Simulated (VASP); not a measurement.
System: ZnS, a slab with vacuum.

```xyz
2
Lattice="3.8507 0.0000 0.0000 -1.9253 3.3348 0.0000 0.0000 0.0000 24.6000" Properties=species:S:1:pos:R:3 pbc="T T T"
Zn    0.0000    2.2232    8.1997
S     1.9253    1.1116    8.2003
```

Base run:

- Program: VASP 6.6.1
- Functional: r2SCAN
- Potentials or basis: VASP PAW PBE potentials, release 64 (Zn, S)
- Cutoff: 440 eV
- k mesh: 12 × 12 × 1
- Occupations: gaussian, width 0.01 eV
- Spin: no spin polarisation

Its results: band gap on the k mesh 3.22 eV.

Q: The run is repeated on the same cell with these changes: functional from r2SCAN to PBE; cutoff from 440 eV to 400 eV; further incar settings from ALGO = Normal; EDIFF = 1e-06; NBANDS = 16 to ALGO = Normal; EDIFF = 1e-06; NBANDS = 16; NELMDL = -8. What comes out?

A: Band gap on the k mesh 2.66 eV.

A k mesh can miss the band edges.

Wall time of the runs with 2 atoms in the input: PBE single point, 2 min; r2SCAN single point, 7.2 min. They ran on one MPI rank of AMD EPYC (Zen 4). This isn't a like-for-like benchmark. The hosts were shared, so the times are rough.
